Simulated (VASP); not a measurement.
# CdTeH in VASP: a series of runs

CdTeH is run at these levels: PBE; tasks: single point.

All numbers are computed with VASP 6.6.1; they aren't measurements. Logs are shortened: lines on timing, memory, paths and dates and some standing lists are left out, and cuts for length are marked.

## (1) The cell of the first run

The cell holds a slab with vacuum, 6 atoms: a = 4.679 Å, b = 4.679 Å, c = 22.581 Å, α = 90.00°, β = 90.00°, γ = 120.00°.

## (2) Single point, PBE

INCAR

```
  PREC = Accurate
  ENCUT = 400
  EDIFF = 1E-6
  ISMEAR = 0
  SIGMA = 0.05
  LREAL = False
  LASPH = True
  NELM = 120
  ALGO = Normal
  ISIF = 2
  LWAVE = False
  LCHARG = False
  LDIPOL = True
  IDIPOL = 3
  DIPOL = 0.5 0.5 0.327
  GGA = PE
  NBANDS = 28
  GGA_COMPAT = False
  NELMDL = -8
```

KPOINTS

```
regular mesh
0
Gamma
  6 6 1
```

POSCAR

```
CdTeH
1.0
    4.6794578624      0.0000000000      0.0000000000
   -2.3397289312      4.0525293848      0.0000000000
    0.0000000000      0.0000000000     22.5807281007
Te Cd H
2 2 2
Direct
    0.0000000000      0.0000000000      0.1771422065
    0.3333333333      0.6666666667      0.3590151309
    0.3333333333      0.6666666667      0.2194433374
    0.6666666667      0.3333333333      0.3800022773
    0.5031885183      0.4968114817      0.4141021520
    0.8301448150      0.1698551850      0.4141021520
```

Potentials or basis: VASP PAW PBE potentials, release 64 (Te, Cd, H).

Launch:

```console
$ cat potpaw_PBE.64/Te/POTCAR potpaw_PBE.64/Cd/POTCAR potpaw_PBE.64/H/POTCAR > POTCAR
$ mpirun -np 1 vasp_std > vasp.out
```

OUTCAR:

```text
PREC = Accurate
   ENCUT = 400
   EDIFF = 1E-6
   ISMEAR = 0
   LREAL = False
   LASPH = True
   NELM = 120
   ISIF = 2
   GGA = PE
   NELMDL = -8

 ion  position               nearest neighbor table
   1  0.000  0.000  0.177-   3 2.87   3 2.87   3 2.87
   2  0.333  0.667  0.359-   5 1.86   4 2.74   4 2.74   4 2.74   3 3.15
   3  0.333  0.667  0.219-   1 2.87   1 2.87   1 2.87   2 3.15
   4  0.667  0.333  0.380-   6 1.53   5 1.53   2 2.74   2 2.74   2 2.74
   5  0.503  0.497  0.414-   4 1.53   2 1.86
   6  0.830  0.170  0.414-   4 1.53

  LATTYP: Found a hexagonal cell.
 ALAT       =     4.6794578624
 C/A-ratio  =     4.8255008945

  Lattice vectors:

 A1 = (   4.6794578624,   0.0000000000,   0.0000000000)
 A2 = (  -2.3397289312,   4.0525293848,   0.0000000000)
 A3 = (   0.0000000000,   0.0000000000,  22.5807281007)

Analysis of symmetry for initial positions (statically):
=====================================================================
 Subroutine PRICEL returns:
 Original cell was already a primitive cell.

 Routine SETGRP: Setting up the symmetry group for a
 hexagonal supercell.

 Subroutine GETGRP returns: Found  2 space group operations
 (whereof  2 operations were pure point group operations)
 out of a pool of 24 trial point group operations.

The static configuration has the point symmetry C_1h.

Analysis of symmetry for dynamics (positions and initial velocities):
=====================================================================
 Subroutine PRICEL returns:
 Original cell was already a primitive cell.

 Routine SETGRP: Setting up the symmetry group for a
 hexagonal supercell.

 Subroutine GETGRP returns: Found  2 space group operations
 (whereof  2 operations were pure point group operations)
 out of a pool of 24 trial point group operations.

The dynamic configuration has the point symmetry C_1h.

 Subroutine INISYM returns: Found  2 space group operations
 (whereof  2 operations are pure point group operations),
 and found     1 'primitive' translations

----------------------------------------------------------------------------------------

                                     Primitive cell

  volume of cell :     428.2128

  direct lattice vectors                    reciprocal lattice vectors
     4.679457862  0.000000000  0.000000000     0.213699969  0.123379735  0.000000000
    -2.339728931  4.052529385  0.000000000     0.000000000  0.246759469  0.000000000
     0.000000000  0.000000000 22.580728101     0.000000000  0.000000000  0.044285552

  length of vectors
     4.679457862  4.679457862 22.580728101     0.246759469  0.246759469  0.044285552

  position of ions in fractional coordinates (direct lattice)
     0.000000000  0.000000000  0.177142207
     0.333333333  0.666666667  0.359015131
     0.333333333  0.666666667  0.219443337
     0.666666667  0.333333333  0.380002277
     0.503188518  0.496811482  0.414102152
     0.830144815  0.169855185  0.414102152

  ion indices of the primitive-cell ions
   primitive index   ion index
                 1           1
                 2           2
                 3           3
                 4           4
                 5           5
                 6           6

----------------------------------------------------------------------------------------

 KPOINTS: regular mesh

Automatic generation of k-mesh.
 Grid dimensions read from file:
 generate k-points for:    6    6    1

 Generating k-lattice:

  Cartesian coordinates                     Fractional coordinates (reciprocal lattice)
     0.035616661  0.020563289  0.000000000     0.166666667  0.000000000  0.000000000
     0.000000000  0.041126578  0.000000000     0.000000000  0.166666667  0.000000000
     0.000000000  0.000000000  0.044285552     0.000000000  0.000000000  1.000000000

  Length of vectors
     0.041126578  0.041126578  0.044285552

  Shift w.r.t. Gamma in fractional coordinates (k-lattice)
     0.000000000  0.000000000  0.000000000

 Subroutine IBZKPT returns following result:
 ===========================================

 Found     13 irreducible k-points:

 Following reciprocal coordinates:
            Coordinates               Weight
  0.000000  0.000000  0.000000      1.000000
  0.166667  0.000000  0.000000      4.000000
 -0.166667  0.166667  0.000000      2.000000
  0.333333  0.000000  0.000000      4.000000
 -0.333333  0.333333  0.000000      2.000000
  0.500000  0.000000  0.000000      2.000000
  0.500000  0.500000  0.000000      1.000000
  0.166667  0.166667  0.000000      2.000000
 -0.166667  0.333333  0.000000      4.000000
  0.333333  0.166667  0.000000      4.000000
 -0.166667  0.500000  0.000000      4.000000
  0.500000  0.333333  0.000000      4.000000
  0.333333  0.333333  0.000000      2.000000
   k-points           NKPTS =     13   k-points in BZ     NKDIM =     13   number of bands    NBANDS=     28
   number of dos      NEDOS =    301   number of ions     NIONS =      6
   total plane-waves  NPLWV = 153600
   dimension x,y,z NGX =    32 NGY =   32 NGZ =  150
   dimension x,y,z NGXF=    64 NGYF=   64 NGZF=  300
   ions per type =               2   2   2
   NGX,Y,Z   is equivalent  to a cutoff of  11.37, 11.37, 11.04 a.u.
   NGXF,Y,Z  is equivalent  to a cutoff of  22.74, 22.74, 22.09 a.u.
 SYSTEM =  unknown system
   PREC   = accura    normal or accurate (medium, high low for compatibility)
   ISTART =      0    job   : 0-new  1-cont  2-samecut
   ICHARG =      2    charge: 1-file 2-atom 10-const
   ISPIN  =      1    spin polarized calculation?
   LNONCOLLINEAR =      F non collinear calculations
   LSORBIT =      F    spin-orbit coupling
   LASPH  =      T    aspherical Exc in radial PAW
   ENCUT  =  400.0 eV  29.40 Ry    5.42 a.u.   7.63  7.63 36.82*2*pi/ulx,y,z
   NELM   =    120;   NELMIN=  2; NELMDL= -8     # of ELM steps
   EDIFF  = 0.1E-05   stopping-criterion for ELM
   LREAL  =      F    real-space projection
   EDIFFG = 0.1E-04   stopping-criterion for IOM
   NSW    =      0    number of steps for IOM
   IBRION =     -1    ionic relax: 0-MD 1-quasi-New 2-CG
   NFREE  =      0    steps in history (QN), initial steepest desc. (CG)
   ISIF   =      2    stress and relaxation
   ISYM   =      2    0-nonsym 1-usesym 2-fastsym
   POTIM  = 0.5000    time-step for ionic-motion
   TEBEG  =    0.0;   TEEND  =   0.0 temperature during run
   PSTRESS=    0.0 pullay stress
   NELECT =      38.0000    total number of electrons
   NUPDOWN=      -1.0000    fix difference up-down
   EMIN   =  10.00;   EMAX   =-10.00  energy-range for DOS
   EFERMI =   0.00;   METHOD = LEGACY
   ISMEAR =     0;   SIGMA  =   0.05  broadening in eV -4-tet -1-fermi 0-gaus
   EFERMI_NEDOS =   21; number of points for ismear=-14 and -15
   IALGO  =     38    algorithm
   IMIX   =      4    mixing-type and parameters
     AMIX     =   0.40;   BMIX     =  1.00
     AMIX_MAG =   1.60;   BMIX_MAG =  1.00
  volume/ion in A,a.u.               =      71.37       481.62
  Fermi-wavevector in a.u.,A,eV,Ry     =   0.730213  1.379902  7.254774  0.533211
  Thomas-Fermi vector in A             =   1.822127
   LORBIT       =      0    0 simple, 1 ext, 2 COOP (PROOUT), +10 PAW based schemes
   GGA     = PE    functional components
   LHFCALC =     F    Hartree Fock is set to
   AEXX    =    0.0000 exact exchange contribution
   IVDW    =     0    specifies the selected vdW correction
   LEPSILON=     F    determine dielectric tensor
   LRPA    =     F    only Hartree local field effects (RPA)
 non-spin polarized calculation
 Gauss-broadening in eV      SIGMA  =   0.05
  energy-cutoff  :      400.00
  volume of cell :      428.21
 maximum number of plane-waves:      7831
 NGX is ok and might be reduce to    32
   NGX = 15   NGY = 15   NGZ = 73

 number of electron      38.0000019 magnetization

 dipolmoment           0.000000      0.000000     -0.166142 electrons x Angstroem

 Free energy of the ion-electron system (eV)
  ---------------------------------------------------
  ext. energy  EPLUGINS =         0.00000000
  ---------------------------------------------------
  free energy    TOTEN  =       -11.15627648 eV

  energy without entropy =      -11.15449371  energy(sigma->0) =      -11.15538509

 E-fermi :  -2.2766     XC(G=0):  -3.4393

 val. band max:       -2.2837625406   @ k =   0.0000   0.0000   0.0000
 cond. band min:      -2.2748056573   @ k =   0.5000   0.5000   0.0000
 fundamental gap:      0.0089568833
 Fermi energy:        -2.2766242857

 k-point     1 :       0.0000    0.0000    0.0000
  band No.  band energies     occupation
      1     -15.6926      2.00000
      2     -13.2278      2.00000
      3     -13.1029      2.00000
      4     -12.6380      2.00000
      5     -12.4695      2.00000
      6     -12.1132      2.00000
[... 20 lines left out ...]
     27       2.7944      0.00000
     28       2.8403      0.00000

 k-point     2 :       0.1667    0.0000    0.0000
  band No.  band energies     occupation
      1     -15.6078      2.00000
      2     -13.2231      2.00000
      3     -13.1004      2.00000
      4     -12.5704      2.00000
      5     -12.4134      2.00000
      6     -12.1249      2.00000
[... 20 lines left out ...]
     27       2.8246      0.00000
     28       3.0837      0.00000

 k-point     3 :      -0.1667    0.1667    0.0000
  band No.  band energies     occupation
      1     -15.5805      2.00000
      2     -13.2311      2.00000
      3     -13.1039      2.00000
      4     -12.6032      2.00000
      5     -12.4132      2.00000
      6     -12.1153      2.00000
[... 275 lines left out ...]
      3     -12.9747      2.00000
      4     -12.4278      2.00000
      5     -12.2543      2.00000
      6     -12.1313      2.00000
[... 20 lines left out ...]
     27       3.5470      0.00000
     28       3.9847      0.00000

 k-point    13 :       0.3333    0.3333    0.0000
  band No.  band energies     occupation
      1     -15.2487      2.00000
      2     -13.2443      2.00000
      3     -13.0164      2.00000
      4     -12.2606      2.00000
      5     -12.2305      2.00000
      6     -12.1541      2.00000
[... 20 lines left out ...]
     27       3.8093      0.00000
     28       4.0335      0.00000

------------------------ aborting loop because EDIFF is reached ----------------------------------------

 vacuum level on the upper side and lower side of the slab       (xc-potential included)        -0.904         0.671

  FORCE on cell =-STRESS in cart. coord.  units (eV):
  Direction    XX          YY          ZZ          XY          YZ          ZX
  --------------------------------------------------------------------------------------
  -------------------------------------------------------------------------------------
  Total        7.6779041      7.3560246      4.6020821     -0.2787558      0.5089004     -0.8814397
  in kB       28.7272206     27.5228941     17.2188954     -1.0429773      1.9040735     -3.2979460
  external PRESSURE =      24.4896701 kB  Pullay stress =       0.0000000 kB

 VOLUME and BASIS-vectors are now :
 -----------------------------------------------------------------------------
  energy-cutoff  :      400.00
  volume of cell :      428.21
      direct lattice vectors                 reciprocal lattice vectors
     4.679457862  0.000000000  0.000000000     0.213699969  0.123379735  0.000000000
    -2.339728931  4.052529385  0.000000000     0.000000000  0.246759469  0.000000000
     0.000000000  0.000000000 22.580728101     0.000000000  0.000000000  0.044285552

 POSITION                                       TOTAL-FORCE (eV/Angst)
 -----------------------------------------------------------------------------------
      0.00000      0.00000      4.00000         0.061099     -0.035275      0.470092
     -0.00000      2.70169      8.10682         0.060174     -0.034742     -2.483319
     -0.00000      2.70169      4.95519         0.004161     -0.002403     -0.517367
      2.33973      1.35084      8.58073         0.599472     -0.346105     -2.752278
      1.19225      2.01334      9.35073        -2.627440      1.516953      2.755579
      3.48721      0.68834      9.35073         1.902533     -1.098428      2.527294
 -----------------------------------------------------------------------------------
    total drift:                               -0.000271      0.000157      0.001295

  FREE ENERGIE OF THE ION-ELECTRON SYSTEM (eV)
  ---------------------------------------------------
  free  energy   TOTEN  =       -11.1562764755 eV

  energy  without entropy=      -11.1544937055  energy(sigma->0) =      -11.15538509

 vacuum level on the upper side and lower side of the slab         1.715         3.317
```

It took 5.3 min on 1 thread of Intel Xeon 8481C, shared host; peak memory 0.45 GiB.

Results:

```
Free energy            : -11.1563 eV
Largest force          : 4.099 eV/Å
Band gap on the k mesh : 0.01 eV (least direct gap 0.30 eV)
```

Forces in eV/Å, atoms in the order of the input:
```
Te   0.061 -0.035  0.470
Te   0.060 -0.035 -2.483
Cd   0.004 -0.002 -0.517
Cd   0.599 -0.346 -2.752
H   -2.627  1.517  2.756
H    1.903 -1.098  2.527
```

Levels at points of the mesh, in eV from the valence-band top:
| k point | band 16 | band 17 | band 18 | band 19 | band 20 | band 21 | band 22 | band 23 |
| --- | --- | --- | --- | --- | --- | --- | --- | --- |
| (0.00, 0.00, 0.00) | -2.08 | -0.91 | -0.05 | 0.00 | 0.30 | 1.31 | 2.22 | 3.15 |
| (0.50, 0.00, 0.00) | -2.79 | -1.28 | -0.90 | -0.33 | 0.39 | 1.85 | 2.75 | 3.59 |
| (0.50, 0.50, 0.00) | -3.22 | -2.18 | -0.88 | -0.60 | 0.01 | 2.21 | 3.63 | 3.75 |

Caveat: spin-orbit coupling is left out, which moves the levels of the heavy elements.

## (3) Single point, PBE

INCAR: that of step 2 with these lines changed.

```diff
@@ -14,3 +14,3 @@
   IDIPOL = 3
-  DIPOL = 0.5 0.5 0.327
+  DIPOL = 0.5 0.5 0.346
   GGA = PE
```

KPOINTS

```
Automatic mesh
0
Gamma
  6 6 1
```

POSCAR: that of step 2 with these lines changed.

```diff
@@ -12,3 +12,3 @@
     0.6666666667      0.3333333333      0.3800022773
-    0.5031885183      0.4968114817      0.4141021520
-    0.8301448150      0.1698551850      0.4141021520
+    0.5938109334      0.4061890666      0.4707876581
+    0.7395224000      0.2604776000      0.4707876581
```

Potentials or basis: VASP PAW PBE potentials, release 64 (Te, Cd, H).

Launch:

```console
$ cat potpaw_PBE.64/Te/POTCAR potpaw_PBE.64/Cd/POTCAR potpaw_PBE.64/H/POTCAR > POTCAR
$ mpirun -np 1 vasp_std > vasp.out
```

Run time: 7.9 min. Hardware: 1 thread of Intel Xeon 8481C, shared host; peak memory 0.44 GiB.

Results (log left out):

```yaml
Free_energy: -13.9138 eV
Largest_force: 3.643 eV/Å
Band_gap_on_the_k_mesh: zero (filled and empty bands touch)
```

Forces in eV/Å, atoms in the order of the input:
```
Te   0.003 -0.002  0.420
Te   0.084 -0.048 -0.332
Cd   0.004 -0.002 -0.413
Cd   0.017 -0.010 -0.151
H    3.039 -1.755  0.223
H   -3.147  1.817  0.253
```

Levels at points of the mesh, in eV from the Fermi level:
```tsv
k point	band 15	band 16	band 17	band 18	band 19	band 20	band 21	band 22	band 23	band 24
(0.00, 0.00, 0.00)	-1.97	-1.88	-1.08	-0.17	0.01	0.01	1.18	1.57	2.40	3.38
(0.50, 0.00, 0.00)	-3.74	-3.08	-2.28	-0.87	-0.65	0.59	1.34	2.40	2.74	3.95
(0.50, 0.50, 0.00)	-3.75	-3.00	-2.39	-0.87	-0.67	0.02	1.43	2.40	3.04	4.05
```

Caveat: spin-orbit coupling is left out, which moves the levels of the heavy elements.

## (4) Single point, PBE

INCAR

```
SYSTEM = CdTeH
  PREC = Accurate
  ENCUT = 400
  EDIFF = 1E-6
  ISMEAR = 0
  SIGMA = 0.05
  LREAL = .FALSE.
  LASPH = .TRUE.
  NELM = 120
  ALGO = Normal
  ISIF = 2
  LWAVE = .FALSE.
  LCHARG = .FALSE.
  LDIPOL = .TRUE.
  IDIPOL = 3
  DIPOL = 0.5 0.5 0.341
  GGA = PE
  NBANDS = 28
  GGA_COMPAT = .FALSE.
  NELMDL = -8
```

KPOINTS

```
Automatic mesh
0
G
  6 6 1
  0 0 0
```

POSCAR: that of step 3 with these lines changed.

```diff
@@ -12,3 +12,3 @@
     0.6666666667      0.3333333333      0.3800022773
-    0.5938109334      0.4061890666      0.4707876581
-    0.7395224000      0.2604776000      0.4707876581
+    0.5287898132      0.4712101868      0.4566162816
+    0.8045435201      0.1954564799      0.4566162816
```

Launch:

```console
$ cat potpaw_PBE.64/Te/POTCAR potpaw_PBE.64/Cd/POTCAR potpaw_PBE.64/H/POTCAR > POTCAR
$ mpirun -np 1 vasp_std > vasp.out
```

Wall time 4 min (1 thread of Intel Xeon 8481C, shared host); peak memory 0.45 GiB.

Results (log left out):

* Free energy: -12.0849 eV
* Largest force: 1.997 eV/Å
* Band gap on the k mesh: zero (bands 19 and 20 overlap by 0.17 eV)

Forces in eV/Å, atoms in the order of the input:
```
Te   0.029 -0.017  0.321
Te   0.190 -0.110 -0.938
Cd   0.005 -0.003 -0.127
Cd   0.178 -0.102  1.987
H    0.543 -0.314 -0.749
H   -0.945  0.545 -0.495
```

Levels at points of the mesh, in eV from the Fermi level:
```tsv
k point	band 17	band 18	band 19	band 20	band 21	band 22
(0.00, 0.00, 0.00)	-0.27	0.03	0.05	0.63	1.00	1.77
(0.50, 0.00, 0.00)	-1.45	-0.83	-0.45	0.35	2.06	2.72
(0.50, 0.50, 0.00)	-1.85	-0.82	-0.62	-0.12	2.41	2.85
```

Caveat: spin-orbit coupling is left out, which moves the levels of the heavy elements.

## (5) Overview

| cell | gap on the mesh (eV) | largest force (eV/Å) |
| --- | --- | --- |
| as given, atomic positions A | 0.01 | 4.10 |
| as given, atomic positions B | none | 3.64 |
| as given, atomic positions C | none | 2.00 |

Alike in all rows: task single point; level PBE; potentials or basis VASP PAW PBE potentials, release 64 (Te, Cd, H); no spin polarisation; k mesh 6 × 6 × 1; cutoff (eV) 400; smearing gaussian 0.05 eV.

Caveats: spin-orbit coupling is left out, which moves the levels of the heavy elements.

Absolute energies hang on the potentials; compare differences alone.

The gap in the log of VASP goes by the Fermi energy; the results here count the filled bands.